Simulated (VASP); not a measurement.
HfC:

```
CELL_PARAMETERS angstrom
0.00000 2.32500 2.32500
2.32500 0.00000 2.32500
2.32500 2.32500 0.00000
ATOMIC_POSITIONS crystal
Hf 0.50000 0.50000 0.50000
C 0.00000 0.00000 0.00000
```

Base run:

- Program: VASP 6.6.1
- Functional: BLYP
- Potentials or basis: VASP PAW PBE potentials, release 64 (Hf_pv, C)
- Cutoff: 600 eV
- k mesh: 12 × 12 × 12
- Occupations: fermi-dirac, width 0.05 eV
- Spin: no spin polarisation

Its results: band gap on the k mesh zero (bands 7 and 8 overlap by 1.38 eV); pressure 7.5 GPa.

**Question.** The run is repeated on the same cell with these changes: functional from BLYP to PBEsol. What comes out?

**Answer.** Band gap on the k mesh zero (bands 7 and 8 overlap by 1.45 eV); pressure -7.1 GPa.

PBEsol binds more tightly than BLYP, so the same cell stands under less pressure.

Caveats: the PAW data sets were made with another functional, which shifts forces and pressure a little; spin-orbit coupling is left out, which moves the levels of the heavy elements; the cell stands under pressure (at least some runs); the cell stands under tension (at least some runs).

Wall times with 2 atoms in the input: PBEsol single point, 27 s on one MPI rank of Intel Xeon (Emerald Rapids); BLYP single point, 53 s on one MPI rank of Intel Xeon 8481C. Launch command: `mpirun -np 1 vasp_std > vasp.out`. The times give a sense of scale, and aren't a controlled comparison. The hosts were shared with other jobs, which can slow a run.
